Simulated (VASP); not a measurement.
# MoS2 in VASP: single point with PBE

Aim: the single point of MoS2 with PBE.

All numbers are computed with VASP 6.6.1; they aren't measurements. Logs are shortened: lines on timing, memory, paths and dates and some standing lists are left out, and cuts for length are marked.

## Step 1: The cell of the first run

The cell holds a slab with vacuum, 6 atoms: a = 3.185 Å, b = 5.516 Å, c = 17.625 Å, α = 99.00°, β = 95.18°, γ = 90.00°.

## Step 2: Single point, PBE (atoms displaced along a vibrational mode)

Contents of INCAR:

```
PREC = Accurate
ENCUT = 520
EDIFF = 1E-6
ISMEAR = 0
SIGMA = 0.05
LREAL = False
LASPH = True
NELM = 60
ALGO = Normal
ISIF = 2
LWAVE = False
LCHARG = False
GGA = PE
NBANDS = 35
```

Contents of KPOINTS:

```
Automatic mesh
0
Gamma
  8 8 8
```

Contents of POSCAR:

```
MoS2
1.0
   -3.1846304049      0.0000000000      0.0000000000
    0.0000000000      5.5159416646      0.0000000000
    1.5923152025     -2.7579708323    -17.3349242269
Mo S
2 4
Direct
    0.9993565327     -0.0006434673     -0.0012869347
    0.5006434673      0.5006434673      0.0012869347
    0.9544765627      0.2819187308      0.9089531254
    0.4553703465      0.7945948450      0.9107406930
    0.5455234373      0.8729656053      0.0910468746
    0.0446296535      0.3838541521      0.0892593070
```

Potentials or basis: VASP PAW PBE potentials, release 64 (Mo_sv, S).

Launch:

```console
> cat potpaw_PBE.64/Mo_sv/POTCAR potpaw_PBE.64/S/POTCAR > POTCAR
> mpirun -np 1 vasp_std > vasp.out
```

OUTCAR:

```text
PREC = Accurate
   ENCUT = 520
   EDIFF = 1E-6
   ISMEAR = 0
   LREAL = False
   LASPH = True
   NELM = 60
   ISIF = 2
   GGA = PE

 ion  position               nearest neighbor table
   1  0.999  0.999  0.999-   4 2.38   4 2.38   3 2.38   6 2.44   5 2.45   5 2.45   2 3.18   2 3.18
                             2 3.18   2 3.18
   2  0.501  0.501  0.001-   6 2.38   6 2.38   5 2.38   4 2.44   3 2.45   3 2.45   1 3.18   1 3.18
                             1 3.18   1 3.18
   3  0.954  0.282  0.909-   1 2.38   2 2.45   2 2.45
   4  0.455  0.795  0.911-   1 2.38   1 2.38   2 2.44
   5  0.546  0.873  0.091-   2 2.38   1 2.45   1 2.45
   6  0.045  0.384  0.089-   2 2.38   2 2.38   1 2.44

  LATTYP: Found a body centered orthorhombic cell.
 ALAT       =     3.1846304049
 B/A-ratio  =     1.7320508076
 C/A-ratio  =    10.8866160420

  Lattice vectors:

 A1 = (  -1.5923152025,   2.7579708323,  17.3349242269)
 A2 = (   1.5923152024,  -2.7579708323,  17.3349242269)
 A3 = (   1.5923152025,   2.7579708323, -17.3349242269)

Analysis of symmetry for initial positions (statically):
=====================================================================
 Subroutine PRICEL returns:
 Original cell was already a primitive cell.

 Routine SETGRP: Setting up the symmetry group for a
 body centered orthorhombic supercell.

 Subroutine GETGRP returns: Found  4 space group operations
 (whereof  2 operations were pure point group operations)
 out of a pool of  8 trial point group operations.

The static configuration has the point symmetry C_1h.
 The point group associated with its full space group is C_2v.

Analysis of symmetry for dynamics (positions and initial velocities):
=====================================================================
 Subroutine PRICEL returns:
 Original cell was already a primitive cell.

 Routine SETGRP: Setting up the symmetry group for a
 body centered orthorhombic supercell.

 Subroutine GETGRP returns: Found  4 space group operations
 (whereof  2 operations were pure point group operations)
 out of a pool of  8 trial point group operations.

The dynamic configuration has the point symmetry C_1h.
 The point group associated with its full space group is C_2v.

 Subroutine INISYM returns: Found  4 space group operations
 (whereof  2 operations are pure point group operations),
 and found     1 'primitive' translations

----------------------------------------------------------------------------------------

                                     Primitive cell

  volume of cell :     304.5094

  direct lattice vectors                    reciprocal lattice vectors
    -3.184630405  0.000000000  0.000000000    -0.314008181  0.000000000 -0.028843507
     0.000000000  5.515941665  0.000000000     0.000000000  0.181292708 -0.028843507
     1.592315203 -2.757970832-17.334924227     0.000000000  0.000000000 -0.057687013

  length of vectors
     3.184630405  5.515941665 17.625023937     0.315330121  0.183572857  0.057687013

  position of ions in fractional coordinates (direct lattice)
     0.999356533  0.999356533  0.998713065
     0.500643467  0.500643467  0.001286935
     0.954476563  0.281918731  0.908953125
     0.455370346  0.794594845  0.910740693
     0.545523437  0.872965605  0.091046875
     0.044629654  0.383854152  0.089259307

  ion indices of the primitive-cell ions
   primitive index   ion index
                 1           1
                 2           2
                 3           3
                 4           4
                 5           5
                 6           6

----------------------------------------------------------------------------------------

 KPOINTS: Automatic mesh

Automatic generation of k-mesh.
 Grid dimensions read from file:
 generate k-points for:    8    8    8

 Generating k-lattice:

  Cartesian coordinates                     Fractional coordinates (reciprocal lattice)
    -0.039251023  0.000000000 -0.003605438     0.125000000  0.000000000  0.000000000
     0.000000000  0.022661588 -0.003605438     0.000000000  0.125000000  0.000000000
     0.000000000  0.000000000 -0.007210877     0.000000000  0.000000000  0.125000000

  Length of vectors
     0.039416265  0.022946607  0.007210877

  Shift w.r.t. Gamma in fractional coordinates (k-lattice)
     0.000000000  0.000000000  0.000000000

 Subroutine IBZKPT returns following result:
 ===========================================

 Found     95 irreducible k-points:

 Following reciprocal coordinates:
            Coordinates               Weight
  0.000000  0.000000  0.000000      1.000000
  0.125000  0.000000  0.000000      4.000000
  0.250000  0.000000  0.000000      4.000000
  0.375000  0.000000  0.000000      4.000000
  0.500000  0.000000  0.000000      2.000000
  0.000000  0.125000  0.000000      4.000000
[... 16 lines left out ...]
  0.125000  0.375000  0.000000      8.000000
  0.250000  0.375000  0.000000      8.000000
 [... further k-points ...]
   k-points           NKPTS =     95   k-points in BZ     NKDIM =     95   number of bands    NBANDS=     35
   number of dos      NEDOS =    301   number of ions     NIONS =      6
   total plane-waves  NPLWV = 141120
   dimension x,y,z NGX =    24 NGY =   42 NGZ =  140
   dimension x,y,z NGXF=    48 NGYF=   84 NGZF=  280
   ions per type =               2   4
   NGX,Y,Z   is equivalent  to a cutoff of  12.53, 12.66, 13.21 a.u.
   NGXF,Y,Z  is equivalent  to a cutoff of  25.06, 25.32, 26.41 a.u.
 SYSTEM =  unknown system
   PREC   = accura    normal or accurate (medium, high low for compatibility)
   ISTART =      0    job   : 0-new  1-cont  2-samecut
   ICHARG =      2    charge: 1-file 2-atom 10-const
   ISPIN  =      1    spin polarized calculation?
   LNONCOLLINEAR =      F non collinear calculations
   LSORBIT =      F    spin-orbit coupling
   LASPH  =      T    aspherical Exc in radial PAW
   ENCUT  =  520.0 eV  38.22 Ry    6.18 a.u.   5.92 10.26 32.77*2*pi/ulx,y,z
   NELM   =     60;   NELMIN=  2; NELMDL= -5     # of ELM steps
   EDIFF  = 0.1E-05   stopping-criterion for ELM
   LREAL  =      F    real-space projection
   EDIFFG = 0.1E-04   stopping-criterion for IOM
   NSW    =      0    number of steps for IOM
   IBRION =     -1    ionic relax: 0-MD 1-quasi-New 2-CG
   NFREE  =      0    steps in history (QN), initial steepest desc. (CG)
   ISIF   =      2    stress and relaxation
   ISYM   =      2    0-nonsym 1-usesym 2-fastsym
   POTIM  = 0.5000    time-step for ionic-motion
   TEBEG  =    0.0;   TEEND  =   0.0 temperature during run
   PSTRESS=    0.0 pullay stress
   NELECT =      52.0000    total number of electrons
   NUPDOWN=      -1.0000    fix difference up-down
   EMIN   =  10.00;   EMAX   =-10.00  energy-range for DOS
   EFERMI =   0.00;   METHOD = LEGACY
   ISMEAR =     0;   SIGMA  =   0.05  broadening in eV -4-tet -1-fermi 0-gaus
   EFERMI_NEDOS =   21; number of points for ismear=-14 and -15
   IALGO  =     38    algorithm
   IMIX   =      4    mixing-type and parameters
     AMIX     =   0.40;   BMIX     =  1.00
     AMIX_MAG =   1.60;   BMIX_MAG =  1.00
  volume/ion in A,a.u.               =      50.75       342.49
  Fermi-wavevector in a.u.,A,eV,Ry     =   0.908258  1.716358 11.223881  0.824932
  Thomas-Fermi vector in A             =   2.032162
   LORBIT       =      0    0 simple, 1 ext, 2 COOP (PROOUT), +10 PAW based schemes
   GGA     = PE    functional components
   LHFCALC =     F    Hartree Fock is set to
   AEXX    =    0.0000 exact exchange contribution
   IVDW    =     0    specifies the selected vdW correction
   LEPSILON=     F    determine dielectric tensor
   LRPA    =     F    only Hartree local field effects (RPA)
 non-spin polarized calculation
 Gauss-broadening in eV      SIGMA  =   0.05
  energy-cutoff  :      520.00
  volume of cell :      304.51
 maximum number of plane-waves:      8244
   NGX = 11   NGY = 21   NGZ = 65

 number of electron      52.0000002 magnetization

 Free energy of the ion-electron system (eV)
  ---------------------------------------------------
  ext. energy  EPLUGINS =         0.00000000
  ---------------------------------------------------
  free energy    TOTEN  =       -43.63824509 eV

  energy without entropy =      -43.63824509  energy(sigma->0) =      -43.63824509

 E-fermi :  -1.1956     XC(G=0):  -4.4068

 val. band max:       -1.4290395795   @ k =   0.0000   0.0000   0.2500
 cond. band min:       0.2831154409   @ k =   0.3750   0.0000   0.0000
 fundamental gap:      1.7121550204
 Fermi energy:        -1.1956048620

 k-point     1 :       0.0000    0.0000    0.0000
  band No.  band energies     occupation
      1     -62.2991      2.00000
      2     -62.2620      2.00000
      3     -36.6029      2.00000
      4     -36.4378      2.00000
      5     -36.3656      2.00000
      6     -36.3227      2.00000
[... 27 lines left out ...]
     34       2.8856      0.00000
     35       3.9164      0.00000

 k-point     2 :       0.1250    0.0000    0.0000
  band No.  band energies     occupation
      1     -62.2949      2.00000
      2     -62.2607      2.00000
      3     -36.5858      2.00000
      4     -36.4297      2.00000
      5     -36.3631      2.00000
      6     -36.3567      2.00000
[... 27 lines left out ...]
     34       2.7879      0.00000
     35       4.2054      0.00000

 k-point     3 :       0.2500    0.0000    0.0000
  band No.  band energies     occupation
      1     -62.2844      2.00000
      2     -62.2581      2.00000
      3     -36.5400      2.00000
      4     -36.4364      2.00000
      5     -36.4073      2.00000
      6     -36.3802      2.00000
[... 27 lines left out ...]
     34       3.3157      0.00000
     35       4.8826      0.00000
[... 723 lines left out ...]
 k-point    23 :       0.1250    0.3750    0.0000
  band No.  band energies     occupation
      1     -62.2844      2.00000
      2     -62.2713      2.00000
      3     -36.4949      2.00000
      4     -36.4082      2.00000
      5     -36.3904      2.00000
      6     -36.3710      2.00000
[... 27 lines left out ...]
     34       2.8464      0.00000
     35       4.9017      0.00000

 k-point    24 :       0.2500    0.3750    0.0000
  band No.  band energies     occupation
      1     -62.2763      2.00000
      2     -62.2663      2.00000
      3     -36.5215      2.00000
      4     -36.4610      2.00000
      5     -36.3943      2.00000
      6     -36.3737      2.00000
[... 27 lines left out ...]
     34       3.0299      0.00000
     35       5.4710      0.00000

 [... further k-points ...]
[... 5 lines left out ...]
  --------------------------------------------------------------------------------------
  -------------------------------------------------------------------------------------
  Total        0.1597184      0.0592847      0.0872377      0.0000000      0.0000000     -0.0000000
  in kB        0.8403592      0.3119269      0.4590015      0.0000000      0.0000000     -0.0000000
  external PRESSURE =       0.5370959 kB  Pullay stress =       0.0000000 kB

 VOLUME and BASIS-vectors are now :
 -----------------------------------------------------------------------------
  energy-cutoff  :      520.00
  volume of cell :      304.51
      direct lattice vectors                 reciprocal lattice vectors
    -3.184630405  0.000000000  0.000000000    -0.314008181  0.000000000 -0.028843507
     0.000000000  5.515941665  0.000000000     0.000000000  0.181292708 -0.028843507
     1.592315203 -2.757970832-17.334924227     0.000000000  0.000000000 -0.057687013

 POSITION                                       TOTAL-FORCE (eV/Angst)
 -----------------------------------------------------------------------------------
     -1.59232      2.75797    -17.31262         0.000000      0.023487     -1.099963
     -1.59232      2.75797     -0.02231        -0.000000      0.023487      1.099963
     -1.59232     -0.95182    -15.75663         0.000000      0.523608     -0.224089
      0.00000      1.87114    -15.78762        -0.000000     -0.547095      0.287857
     -1.59232      4.56412     -1.57829        -0.000000      0.523608      0.224089
      0.00000      1.87114     -1.54730         0.000000     -0.547095     -0.287857
 -----------------------------------------------------------------------------------
    total drift:                                0.000000      0.000006     -0.000006

  FREE ENERGIE OF THE ION-ELECTRON SYSTEM (eV)
  ---------------------------------------------------
  free  energy   TOTEN  =       -43.6382450932 eV

  energy  without entropy=      -43.6382450932  energy(sigma->0) =      -43.63824509
```

Wall time 26 min (1 thread of Oxide Virtual Turin-like, shared host); peak memory 0.87 GiB.

What came out:

```
Free energy            : -43.6382 eV
Largest force          : 1.100 eV/Å
Band gap on the k mesh : 1.71 eV
```

Forces on the atoms (eV/Å):
```
Mo   0.000  0.023 -1.100
Mo   0.000  0.023  1.100
S    0.000  0.524 -0.224
S    0.000 -0.547  0.288
S    0.000  0.524  0.224
S    0.000 -0.547 -0.288
```

Levels at points of the mesh, in eV from the valence-band top:
| k point | band 24 | band 25 | band 26 | band 27 | band 28 | band 29 |
| --- | --- | --- | --- | --- | --- | --- |
| (0.00, 0.00, 0.00) | -0.89 | -0.59 | 0.00 | 2.17 | 2.74 | 2.77 |
| (0.50, 0.00, 0.00) | -1.64 | -0.51 | -0.51 | 2.16 | 2.16 | 2.80 |
| (0.00, 0.50, 0.00) | -1.34 | -0.69 | -0.69 | 2.17 | 2.17 | 2.35 |
| (0.50, 0.50, 0.00) | -0.97 | -0.63 | -0.63 | 2.22 | 2.22 | 2.74 |
| (0.00, 0.00, 0.50) | -0.89 | -0.59 | 0.00 | 2.17 | 2.74 | 2.77 |

Caveat: the cell differs from its parent crystal (atoms displaced along a vibrational mode); there is no dipole correction, which matters where the two faces differ.
